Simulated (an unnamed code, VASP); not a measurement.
# Two plane-wave programs on LiF

```xyz
2
Lattice="0.0000 1.9537 1.9537 1.9537 0.0000 1.9537 1.9537 1.9537 0.0000" Properties=species:S:1:pos:R:3 pbc="T T T"
Li    0.0000    0.0000    0.0000
F     1.9537    1.9537    1.9537
```

Alike in both runs: task relaxation of cell and atoms; functional LDA; k mesh 10 × 10 × 10; occupations gaussian, width 0.02 eV; no spin polarisation.

|  | VASP | unnamed code |
| --- | --- | --- |
| version | VASP 6.6.1 | unnamed code |
| potentials or method | VASP PAW LDA potentials, release 64 (Li_sv, F), cutoff 750 eV | scalar-relativistic, plane waves, PAW |
| valence electrons in the cell | 10 | 10 |

The unnamed code gave:

| Property | Result |
| --- | --- |
| gap on the k mesh at the Fermi level, each at its own relaxed structure (eV) | 9.71 |
| relaxed volume (Å³/atom) | 7.46 |
| relaxed cell length with the largest relative difference (Å) | 2.763 |

Question: Estimate VASP's values.

Answer: gap on the k mesh at the Fermi level, each at its own relaxed structure (eV): 9.74; relaxed volume (Å³/atom): 7.42; relaxed cell length with the largest relative difference (Å): 2.758.

LDA's correlation is that of Perdew and Zunger in VASP and of Perdew and Wang (1992) in the unnamed code.

Time and hardware:

|  | VASP | unnamed code |
| --- | --- | --- |
| wall time | not given | 0.55 s |
| run on | 1 core | 4 threads |
| processor | Intel Xeon 8259CL | Intel Xeon Platinum 8488C (Sapphire Rapids) |
| launch command | `mpirun -np 1 vasp_std > vasp.out` | `dft run input.yaml --threads 4 --pin off --max-ram 12288MiB --backend cpu --events-out ev --progress --plain --runs-dir out` |

Each run was timed once on a host shared with other jobs, which can slow it. The unnamed code's time covers its whole relaxation, of 2 steps. The unnamed code was a development build. These times show the scale of the cost.
